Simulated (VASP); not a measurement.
# MgSe (hm.eB) (Imm2) in VASP: notebook

The runs below take MgSe (hm.eB) through single point, with PBEsol.

All numbers are computed with VASP 6.6.1; they aren't measurements. Logs are shortened: lines on timing, memory, paths and dates and some standing lists are left out, and cuts for length are marked.

## Step 1: The cell of the first run

Symmetry: Imm2, No. 44, orthorhombic system. Conventional cell: a = 4.106 Å, b = 4.273 Å, c = 5.806 Å, α = 90.00°, β = 90.00°, γ = 90.00°. Within 3.3 Å of Mg (site symmetry mm2) lie 4 Se at 2.51 to 2.58 Å. Se (site symmetry mm2) has 4 Mg at 2.51 to 2.58 Å within 3.3 Å.

## Step 2: Single point, PBEsol

The input, INCAR:

```
SYSTEM = MgSe
ALGO = Normal
EDIFF = 1E-6
ENCUT = 600
GGA = PS
GGA_COMPAT = .False.
ISIF = 2
ISMEAR = 0
LASPH = .True.
LCHARG = .False.
LREAL = .False.
LWAVE = .False.
NBANDS = 16
NELM = 120
PREC = Accurate
SIGMA = 0.1
```

The input, KPOINTS:

```
k-points
0
Gamma
  4 4 4
  0 0 0
```

The input, POSCAR:

```
MgSe
1.0
    4.1056843466      0.0000000000      0.0000000000
    0.0000000000      5.8063145105      0.0000000000
    0.0000000000      0.0000000000      4.2733390085
Mg Se
2 2
Direct
    0.0000000000      0.0000000000      0.0000000000
    0.5000000000      0.5000000000      0.4999899000
    0.5000000000      0.2500000000      0.0000000000
    0.0000000000      0.7500000000      0.4999899000
```

Potentials or basis: VASP PAW PBE potentials, release 64 (Mg, Se).

Launch:

```console
$ cat potpaw_PBE.64/Mg/POTCAR potpaw_PBE.64/Se/POTCAR > POTCAR
$ mpirun -np 1 vasp_std > vasp.out
```

OUTCAR:

```text
SYSTEM = MgSe
   EDIFF = 1E-6
   ENCUT = 600
   GGA = PS
   ISIF = 2
   ISMEAR = 0
   LASPH = .True.
   LREAL = .False.
   NELM = 120
   PREC = Accurate

 ion  position               nearest neighbor table
   1  0.000  0.000  0.000-   3 2.51   3 2.51   4 2.58   4 2.58
   2  0.500  0.500  0.500-   4 2.51   4 2.51   3 2.58   3 2.58
   3  0.500  0.250  0.000-   1 2.51   1 2.51   2 2.58   2 2.58
   4  0.000  0.750  0.500-   2 2.51   2 2.51   1 2.58   1 2.58

  LATTYP: Found a simple orthorhombic cell.
 ALAT       =     4.1056843466
 B/A-ratio  =     1.0408347666
 C/A-ratio  =     1.4142135684

  Lattice vectors:

 A1 = (  -4.1056843466,   0.0000000000,   0.0000000000)
 A2 = (   0.0000000000,   0.0000000000,   4.2733390085)
 A3 = (   0.0000000000,   5.8063145105,   0.0000000000)

Analysis of symmetry for initial positions (statically):
=====================================================================
 Subroutine PRICEL returns:
 Original cell was already a primitive cell.

 Routine SETGRP: Setting up the symmetry group for a
 simple orthorhombic supercell.

 Subroutine GETGRP returns: Found  4 space group operations
 (whereof  2 operations were pure point group operations)
 out of a pool of  8 trial point group operations.

The static configuration has the point symmetry C_1h.
 The point group associated with its full space group is C_2v.

Analysis of symmetry for dynamics (positions and initial velocities):
=====================================================================
 Subroutine PRICEL returns:
 Original cell was already a primitive cell.

 Routine SETGRP: Setting up the symmetry group for a
 simple orthorhombic supercell.

 Subroutine GETGRP returns: Found  4 space group operations
 (whereof  2 operations were pure point group operations)
 out of a pool of  8 trial point group operations.

The dynamic configuration has the point symmetry C_1h.
 The point group associated with its full space group is C_2v.

 Subroutine INISYM returns: Found  4 space group operations
 (whereof  2 operations are pure point group operations),
 and found     1 'primitive' translations

----------------------------------------------------------------------------------------

                                     Primitive cell

  volume of cell :     101.8717

  direct lattice vectors                    reciprocal lattice vectors
     4.105684347  0.000000000  0.000000000     0.243564755  0.000000000  0.000000000
     0.000000000  5.806314511  0.000000000     0.000000000  0.172226289  0.000000000
     0.000000000  0.000000000  4.273339008     0.000000000  0.000000000  0.234009050

  length of vectors
     4.105684347  5.806314511  4.273339008     0.243564755  0.172226289  0.234009050

  position of ions in fractional coordinates (direct lattice)
     0.000000000  0.000000000  0.000000000
     0.500000000  0.500000000  0.499989900
     0.500000000  0.250000000  0.000000000
     0.000000000  0.750000000  0.499989900

  ion indices of the primitive-cell ions
   primitive index   ion index
                 1           1
                 2           2
                 3           3
                 4           4

----------------------------------------------------------------------------------------

 KPOINTS: k-points

Automatic generation of k-mesh.
 Grid dimensions read from file:
 generate k-points for:    4    4    4

 Generating k-lattice:

  Cartesian coordinates                     Fractional coordinates (reciprocal lattice)
     0.060891189  0.000000000  0.000000000     0.250000000  0.000000000  0.000000000
     0.000000000  0.043056572  0.000000000     0.000000000  0.250000000  0.000000000
     0.000000000  0.000000000  0.058502262     0.000000000  0.000000000  0.250000000

  Length of vectors
     0.060891189  0.043056572  0.058502262

  Shift w.r.t. Gamma in fractional coordinates (k-lattice)
     0.000000000  0.000000000  0.000000000

 Subroutine IBZKPT returns following result:
 ===========================================

 Found     27 irreducible k-points:

 Following reciprocal coordinates:
            Coordinates               Weight
  0.000000  0.000000  0.000000      1.000000
  0.250000  0.000000  0.000000      2.000000
  0.500000  0.000000  0.000000      1.000000
  0.000000  0.250000  0.000000      2.000000
  0.250000  0.250000  0.000000      4.000000
  0.500000  0.250000  0.000000      2.000000
[... 16 lines left out ...]
  0.250000  0.250000  0.500000      4.000000
  0.500000  0.250000  0.500000      2.000000
 [... further k-points ...]
   k-points           NKPTS =     27   k-points in BZ     NKDIM =     27   number of bands    NBANDS=     16
   number of dos      NEDOS =    301   number of ions     NIONS =      4
   total plane-waves  NPLWV =  62208
   dimension x,y,z NGX =    36 NGY =   48 NGZ =   36
   dimension x,y,z NGXF=    72 NGYF=   96 NGZF=   72
   ions per type =               2   2
[... 69 lines left out ...]
  band No.  band energies     occupation
      1     -10.9535      2.00000
      2     -10.1328      2.00000
      3      -2.2228      2.00000
      4      -0.5854      2.00000
      5      -0.3161      2.00000
      6       0.7002      2.00000
[... 8 lines left out ...]
     15      10.9402      0.00000
     16      11.2649      0.00000

 k-point     2 :       0.2500    0.0000    0.0000
  band No.  band energies     occupation
      1     -10.7434      2.00000
      2     -10.1361      2.00000
      3      -1.8993      2.00000
      4      -1.2591      2.00000
      5      -0.7075      2.00000
      6      -0.3226      2.00000
[... 8 lines left out ...]
     15       9.3337      0.00000
     16      10.0432      0.00000

 k-point     3 :       0.5000    0.0000    0.0000
  band No.  band energies     occupation
      1     -10.3316      2.00000
      2     -10.3316      2.00000
      3      -1.9052      2.00000
      4      -1.9052      2.00000
      5      -0.7108      2.00000
      6      -0.7108      2.00000
[... 8 lines left out ...]
     15       8.4909      0.00000
     16       8.4909      0.00000

 k-point     4 :       0.0000    0.2500    0.0000
  band No.  band energies     occupation
      1     -10.8463      2.00000
      2     -10.2683      2.00000
      3      -1.9454      2.00000
      4      -0.4337      2.00000
      5      -0.1776      2.00000
      6      -0.0283      2.00000
[... 8 lines left out ...]
     15       9.6639      0.00000
     16      10.3402      0.00000

 k-point     5 :       0.2500    0.2500    0.0000
  band No.  band energies     occupation
      1     -10.6589      2.00000
      2     -10.2294      2.00000
      3      -2.0652      2.00000
      4      -1.2661      2.00000
      5      -0.6846      2.00000
      6      -0.1987      2.00000
[... 8 lines left out ...]
     15       8.7206      0.00000
     16       9.1747      0.00000

 k-point     6 :       0.5000    0.2500    0.0000
  band No.  band energies     occupation
      1     -10.3239      2.00000
      2     -10.3239      2.00000
      3      -2.3160      2.00000
      4      -2.3160      2.00000
      5      -0.0991      2.00000
      6      -0.0991      2.00000
[... 8 lines left out ...]
     15       9.1617      0.00000
     16       9.1617      0.00000
[... 267 lines left out ...]
 k-point    21 :       0.5000    0.0000    0.5000
  band No.  band energies     occupation
      1     -10.1570      2.00000
      2     -10.1570      2.00000
      3      -2.3176      2.00000
      4      -2.3176      2.00000
      5      -0.3613      2.00000
      6      -0.3613      2.00000
[... 8 lines left out ...]
     15      12.1579      0.00000
     16      12.1582      0.00000

 k-point    22 :       0.0000    0.2500    0.5000
  band No.  band energies     occupation
      1     -10.3855      2.00000
      2     -10.3855      2.00000
      3      -2.3089      2.00000
      4      -2.3088      2.00000
      5      -0.0748      2.00000
      6      -0.0747      2.00000
[... 8 lines left out ...]
     15       9.1359      0.00000
     16       9.1361      0.00000

 k-point    23 :       0.2500    0.2500    0.5000
  band No.  band energies     occupation
      1     -10.2733      2.00000
      2     -10.2732      2.00000
      3      -2.0907      2.00000
      4      -2.0907      2.00000
      5      -0.7374      2.00000
      6      -0.7374      2.00000
[... 8 lines left out ...]
     15       9.4877      0.00000
     16       9.4877      0.00000

 k-point    24 :       0.5000    0.2500    0.5000
  band No.  band energies     occupation
      1     -10.1530      2.00000
      2     -10.1530      2.00000
      3      -2.1351      2.00000
      4      -2.1351      2.00000
      5      -0.7156      2.00000
      6      -0.7156      2.00000
[... 8 lines left out ...]
     15      10.4256      0.00000
     16      10.4256      0.00000

 [... further k-points ...]

------------------------ aborting loop because EDIFF is reached ----------------------------------------

  FORCE on cell =-STRESS in cart. coord.  units (eV):
  Direction    XX          YY          ZZ          XY          YZ          ZX
  --------------------------------------------------------------------------------------
  -------------------------------------------------------------------------------------
  Total        2.1337658      0.9767686     -0.2930506      0.0000000      0.0000000      0.0000000
  in kB       33.5586026     15.3620368     -4.6089259      0.0000000      0.0000000      0.0000000
  external PRESSURE =      14.7705711 kB  Pullay stress =       0.0000000 kB

 VOLUME and BASIS-vectors are now :
 -----------------------------------------------------------------------------
  energy-cutoff  :      600.00
  volume of cell :      101.87
      direct lattice vectors                 reciprocal lattice vectors
     4.105684347  0.000000000  0.000000000     0.243564755  0.000000000  0.000000000
     0.000000000  5.806314511  0.000000000     0.000000000  0.172226289  0.000000000
     0.000000000  0.000000000  4.273339008     0.000000000  0.000000000  0.234009050

 POSITION                                       TOTAL-FORCE (eV/Angst)
 -----------------------------------------------------------------------------------
      0.00000      0.00000      0.00000         0.000000     -0.264594     -0.000189
      2.05284      2.90316      2.13663         0.000000     -0.264594      0.000189
      2.05284      1.45158      0.00000         0.000000      0.264594     -0.000225
      0.00000      4.35474      2.13663         0.000000      0.264594      0.000225
 -----------------------------------------------------------------------------------
    total drift:                                0.000000     -0.000705      0.000000

  FREE ENERGIE OF THE ION-ELECTRON SYSTEM (eV)
  ---------------------------------------------------
  free  energy   TOTEN  =       -15.9603585540 eV

  energy  without entropy=      -15.9603585540  energy(sigma->0) =      -15.96035855
```

It took 86 s on 1 thread of AMD EPYC 7R13, shared host; peak memory 0.23 GiB.

What came out:

```yaml
Free_energy: -15.9604 eV
Pressure: 1.5 GPa
Largest_force: 0.265 eV/Å
Band_gap_on_the_k_mesh: 2.57 eV
```

Forces on the atoms (eV/Å):
```
Mg   0.000 -0.265  0.000
Mg   0.000 -0.265  0.000
Se   0.000  0.265  0.000
Se   0.000  0.265  0.000
```

Caveat: the PAW data sets were made with another functional, which shifts forces and pressure a little.

## Step 3: Single point, PBEsol

The input, INCAR:

```
SYSTEM = MgSe
ALGO     = Normal         ! electronic algorithm
EDIFF    = 1E-6           ! SCF threshold, eV
ENCUT    = 600            ! plane-wave cutoff, eV
GGA      = PS             ! functional
GGA_COMPAT= .False.      
ISIF     = 2              ! what is computed and relaxed
ISMEAR   = 0              ! smearing method
LASPH    = .True.         ! aspherical terms in the spheres
LCHARG   = .True.         ! write CHGCAR
LELF     = .True.         ! ELF
LREAL    = .False.        ! projectors in reciprocal space
LVHAR    = .True.       
LWAVE    = .False.        ! write WAVECAR
NBANDS   = 16             ! bands
NELM     = 120            ! most SCF steps
PREC     = Accurate       ! precision mode
SIGMA    = 0.02           ! smearing width, eV
```

The input, KPOINTS:

```
k-points
0
Gamma
  6 4 6
  0 0 0
```

POSCAR is that of step 2.

Potentials or basis: VASP PAW PBE potentials, release 64 (Mg, Se).

Launch:

```console
$ cat potpaw_PBE.64/Mg/POTCAR potpaw_PBE.64/Se/POTCAR > POTCAR
$ mpirun -np 1 vasp_std > vasp.out
```

Wall time 2.3 min (1 thread of AMD EPYC 7R13, shared host); peak memory 0.26 GiB.

Results (log left out):

* Free energy: -15.9748 eV
* Pressure: 1.4 GPa
* Largest force: 0.266 eV/Å
* Band gap on the k mesh: 2.58 eV

Forces in eV/Å, atoms in the order of the input:
```
Mg   0.000 -0.266  0.000
Mg   0.000 -0.266  0.000
Se   0.000  0.266  0.000
Se   0.000  0.266  0.000
```

Stress tensor (GPa, compression positive):
```
 3.24  0.00  0.00
 0.00  1.61  0.00
 0.00  0.00 -0.53
```

Levels at points of the mesh, in eV from the valence-band top:
```csv
k point,band 5,band 6,band 7,band 8,band 9,band 10,band 11,band 12
"(0.00, 0.00, 0.00)",-1.14,-0.12,-0.02,0.00,2.58,3.16,4.73,6.83
"(0.50, 0.00, 0.00)",-1.53,-1.53,-0.57,-0.57,5.31,5.31,6.20,6.20
"(0.00, 0.50, 0.00)",-0.85,-0.85,-0.63,-0.63,4.52,4.52,5.59,5.59
"(0.50, 0.50, 0.00)",-0.54,-0.54,-0.42,-0.42,4.09,4.09,6.54,6.54
"(0.00, 0.00, 0.50)",-1.60,-1.60,-0.44,-0.44,5.53,5.53,6.34,6.34
"(0.50, 0.00, 0.50)",-1.18,-1.18,-1.17,-1.17,3.23,3.23,4.86,4.86
"(0.00, 0.50, 0.50)",-0.41,-0.41,-0.34,-0.34,4.26,4.26,6.90,6.90
"(0.50, 0.50, 0.50)",-2.03,-2.03,-1.53,-1.53,5.13,5.13,7.31,7.31
```

Caveat: the PAW data sets were made with another functional, which shifts forces and pressure a little.

## Step 4: Single point, PBEsol

This run uses another cell than the first one, of 25.58 Å³/atom, 1.005 times its volume.

The input, INCAR:

```
SYSTEM = MgSe
PREC = Accurate
ENCUT = 600
EDIFF = 1E-6
ISMEAR = 0
SIGMA = 0.02
LREAL = .FALSE.
LASPH = .TRUE.
NELM = 120
ALGO = Normal
ISIF = 2
LWAVE = .FALSE.
LCHARG = .TRUE.
GGA = PS
LELF = .TRUE.
LVHAR = .TRUE.
NBANDS = 16
GGA_COMPAT = .FALSE.
```

The input, KPOINTS:

```
regular mesh
0
G
  6 4 6
  0 0 0
```

The input, POSCAR:

```
MgSe
1.0
    4.1056843466      0.0000000000      0.0000000000
    0.0000000000      5.8063145105      0.0000000000
    0.0000000000      0.0000000000      4.2926833143
Mg Se
2 2
Direct
    0.0000000000     -0.0047175406     -0.0000050500
    0.5000000000      0.4952824594      0.4999949500
    0.5000000000      0.2547175406     -0.0000050500
    0.0000000000      0.7547175406      0.4999949500
```

Launch:

```console
$ cat potpaw_PBE.64/Mg/POTCAR potpaw_PBE.64/Se/POTCAR > POTCAR
$ mpirun -np 1 vasp_std > vasp.out
```

Wall time 2 min (1 thread of AMD EPYC 7R13, shared host); peak memory 0.26 GiB.

The run converged. Its results:

- Free energy: -15.9886 eV
- Pressure: 1.0 GPa
- Band gap on the k mesh: 2.47 eV

Forces in eV/Å, atoms in the order of the input:
```
Mg   0.000 -0.002  0.000
Mg   0.000 -0.002  0.000
Se   0.000  0.002  0.000
Se   0.000  0.002  0.000
```

Stress tensor (GPa, compression positive):
```
1.92 0.00 0.00
0.00 1.21 0.00
0.00 0.00 0.00
```

Levels at points of the mesh, in eV from the valence-band top:
```
           k point  band 4  band 5  band 6  band 7  band 8  band 9  band 10  band 11  band 12  band 13
(0.00, 0.00, 0.00)   -1.55   -1.15   -0.27   -0.09    0.00    2.47     3.06     4.66     6.73     7.03
(0.50, 0.00, 0.00)   -2.74   -1.59   -1.59   -0.72   -0.72    5.16     5.16     6.11     6.11     7.31
(0.00, 0.50, 0.00)   -2.06   -0.99   -0.99   -0.64   -0.64    4.41     4.41     5.51     5.51     7.75
(0.50, 0.50, 0.00)   -3.42   -0.69   -0.69   -0.47   -0.47    3.97     3.97     6.45     6.45     6.86
(0.00, 0.00, 0.50)   -2.77   -1.67   -1.67   -0.44   -0.44    5.48     5.48     6.20     6.20     7.45
(0.50, 0.00, 0.50)   -3.20   -1.25   -1.25   -1.24   -1.24    3.14     3.14     4.77     4.77    10.40
(0.00, 0.50, 0.50)   -3.51   -0.43   -0.43   -0.42   -0.42    4.19     4.19     6.88     6.88     6.89
(0.50, 0.50, 0.50)   -2.69   -2.10   -2.10   -1.60   -1.60    5.06     5.06     7.20     7.20     7.58
```

Caveat: the PAW data sets were made with another functional, which shifts forces and pressure a little. As with any semilocal functional, this PBEsol gap is likely too small.

## Step 5: Single point, PBEsol

This run uses another cell than the first one, of 25.58 Å³/atom, 1.005 times its volume.

The input, INCAR:

```
PREC = Accurate
ENCUT = 600
EDIFF = 1E-6
ISMEAR = 0
SIGMA = 0.02
LREAL = False
LASPH = True
NELM = 120
ALGO = Normal
ISIF = 2
LWAVE = False
LCHARG = True
GGA = PS
LELF = True
LVHAR = True
NBANDS = 16
GGA_COMPAT = False
```

The input, KPOINTS:

```
Automatic mesh
0
Gamma
  8 6 6
```

POSCAR is that of step 4.

Launch:

```console
$ cat potpaw_PBE.64/Mg/POTCAR potpaw_PBE.64/Se/POTCAR > POTCAR
$ mpirun -np 1 vasp_std > vasp.out
```

It took 4 min on 1 thread of AMD EPYC 7R13, shared host; peak memory 0.31 GiB.

Results (log left out):

| Quantity | Value |
| --- | --- |
| Free energy | -15.9892 eV |
| Pressure | 1.0 GPa |
| Band gap on the k mesh | 2.47 eV |

Forces on the atoms (eV/Å):
```
Mg   0.000 -0.002  0.000
Mg   0.000 -0.002  0.000
Se   0.000  0.002  0.000
Se   0.000  0.002  0.000
```

Stress tensor (GPa, compression positive):
```
1.91 0.00 0.00
0.00 1.21 0.00
0.00 0.00 0.01
```

Levels at points of the mesh, in eV from the valence-band top:
| k point | band 5 | band 6 | band 7 | band 8 | band 9 | band 10 | band 11 | band 12 |
| --- | --- | --- | --- | --- | --- | --- | --- | --- |
| (0.00, 0.00, 0.00) | -1.15 | -0.27 | -0.09 | 0.00 | 2.47 | 3.06 | 4.66 | 6.73 |
| (0.50, 0.00, 0.00) | -1.59 | -1.59 | -0.72 | -0.72 | 5.16 | 5.16 | 6.11 | 6.11 |
| (0.00, 0.50, 0.00) | -0.99 | -0.99 | -0.64 | -0.64 | 4.41 | 4.41 | 5.51 | 5.51 |
| (0.50, 0.50, 0.00) | -0.69 | -0.69 | -0.47 | -0.47 | 3.97 | 3.97 | 6.45 | 6.45 |
| (0.00, 0.00, 0.50) | -1.67 | -1.67 | -0.44 | -0.44 | 5.48 | 5.48 | 6.20 | 6.20 |
| (0.50, 0.00, 0.50) | -1.25 | -1.25 | -1.24 | -1.24 | 3.14 | 3.14 | 4.77 | 4.77 |
| (0.00, 0.50, 0.50) | -0.43 | -0.43 | -0.42 | -0.42 | 4.19 | 4.19 | 6.88 | 6.88 |
| (0.50, 0.50, 0.50) | -2.10 | -2.10 | -1.60 | -1.60 | 5.06 | 5.06 | 7.20 | 7.20 |

Caveat: the PAW data sets were made with another functional, which shifts forces and pressure a little.

## Step 6: Summary

| cell | k mesh | smearing | gap on the mesh (eV) | pressure (GPa) | largest force (eV/Å) |
| --- | --- | --- | --- | --- | --- |
| a = 4.106, b = 5.806, c = 4.273 Å, 4 atoms | 4 × 4 × 4 | gaussian 0.1 eV | 2.57 | 1.5 | 0.26 |
| a = 4.106, b = 5.806, c = 4.273 Å, 4 atoms | 6 × 4 × 6 | gaussian 0.02 eV | 2.58 | 1.4 | 0.27 |
| a = 4.106, b = 5.806, c = 4.293 Å, 4 atoms | 6 × 4 × 6 | gaussian 0.02 eV | 2.47 | 1.0 | - |
| a = 4.106, b = 5.806, c = 4.293 Å, 4 atoms | 8 × 6 × 6 | gaussian 0.02 eV | 2.47 | 1.0 | - |

Alike in all rows: task single point; level PBEsol; potentials or basis VASP PAW PBE potentials, release 64 (Mg, Se); no spin polarisation; cutoff (eV) 600.

Caveats: the PAW data sets were made with another functional, which shifts forces and pressure a little.

Total energies depend on the potentials used, so only differences within one code and one set of settings carry meaning.
